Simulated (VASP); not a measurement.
Hf2GaCNO2 (an interface model): single point with revPBE+D3(BJ)

System: Hf2GaCNO2 (an interface model).

```xyz
7
Lattice="3.2392 0.0000 0.0000 -1.6196 2.8052 0.0000 0.0000 0.0000 22.7800" Properties=species:S:1:pos:R:3 pbc="T T T"
Ga    0.0000    1.8701    7.5978
N     1.6196    0.9351    7.5977
O     0.0000    0.0000   10.6150
O     0.0000    1.8701   15.2896
Hf    0.0000    1.8701   11.5708
Hf    0.0000    0.0000   14.3296
C     1.6196    0.9351   12.9495
```

```yaml
Program: VASP 6.6.1
Task: single point
Functional: revPBE
Dispersion: D3(BJ)
Potentials_or_basis: VASP PAW PBE potentials, release 64 (Ga_d, N, O, Hf_pv, C)
Cutoff: 520 eV
k_mesh: 12 × 12 × 1
Occupations: gaussian, width 0.04 eV
Spin: no spin polarisation
Dipole_correction: yes
Further_INCAR_settings: ALGO = Normal; EDIFF = 1e-06; NBANDS = 36; NELMDL = -8
```

```json
{"Largest force": "0.192 eV/Å", "Band gap on the k mesh": "0.74 eV (least direct gap 1.07 eV)", "Dispersion energy per atom": "-0.362 eV"}
```

Forces on the atoms (eV/Å):
```
Ga   0.000  0.000 -0.003
N    0.000  0.000  0.000
O    0.000  0.000  0.192
O    0.000  0.000 -0.191
Hf   0.000  0.000 -0.094
Hf   0.000  0.000  0.094
C    0.000  0.000  0.002
```

Levels at points of the mesh, in eV from the valence-band top:
```tsv
k point	band 23	band 24	band 25	band 26	band 27	band 28	band 29	band 30	band 31	band 32
(0.00, 0.00, 0.00)	-1.51	-0.35	-0.35	-0.21	-0.21	2.16	2.16	2.18	2.46	3.82
(0.50, 0.00, 0.00)	-3.34	-2.06	-1.75	-1.30	-0.33	0.74	3.28	4.42	4.87	5.02
```

Wall time 4.6 min on 1 thread of Intel(R) Xeon(R) Processor (Emerald Rapids), with other jobs on the host, peak memory 0.43 GiB.

Caveat: semilocal functionals underestimate gaps, and a narrow one can read as zero; the PAW data sets were made with another functional, which shifts forces and pressure a little; spin-orbit coupling is left out, which moves the levels of the heavy elements.
